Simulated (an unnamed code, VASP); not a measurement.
# One calculation of Sr2Ge2As, two programs

```xyz
5
Lattice="4.2750 0.0000 0.0000 -2.1375 3.7023 0.0000 0.0000 0.0000 9.4452" Properties=species:S:1:pos:R:3 pbc="T T T"
Sr    0.0000    2.4682    1.7935
Sr    2.1375    1.2341    7.6517
Ge    0.0000    2.4682    5.2160
Ge    2.1375    1.2341    4.2292
As    0.0000    0.0000    0.0000
```

Alike in both runs: functional PBE; k mesh 12 × 12 × 4; occupations fermi-dirac, width 0.15 eV; no spin polarisation.

The unnamed code relaxed the structure, and its values are those at the end. VASP's run is a single point on that final structure, the one shown.

```csv
,VASP,unnamed code
version,VASP 6.6.1,unnamed code
potentials or method,"VASP PAW PBE potentials, release 64 (Sr_sv, Ge_d, As)","scalar-relativistic, plane waves, PAW"
plane-wave cutoff (eV),520,420
valence electrons in the cell,53,63
```

The unnamed code gave:

```
gap on the k mesh at the Fermi level (eV) : none
pressure (GPa)                            : 0.0
rms of the force components (eV/Å)        : 0.000
```

Problem. Estimate VASP's values.

Solution. gap on the k mesh at the Fermi level (eV): none; pressure (GPa): 0.1; rms of the force components (eV/Å): 0.006.

A gap of «none» marks a metal or a gap that the smearing closes. With one functional, cell and mesh, what is left measures potentials, basis and numerics. VASP's potentials hold 53 valence electrons a cell and the unnamed code's 63, so a difference there can come from the potentials and not from the codes.

How long it took:

- unnamed code: 76 s of wall time on 1 thread of an Intel Xeon 6975P-C (Granite Rapids), started by `dft run input.yaml --threads 1 --pin off --max-ram 3072MiB --backend cpu --events-out ev --progress --plain --runs-dir out`.

Each time is that of a single run on a host shared with other jobs, which can slow it. The unnamed code's time covers its whole relaxation, of 6 steps. The unnamed code was a development build. These times show the scale of the cost.
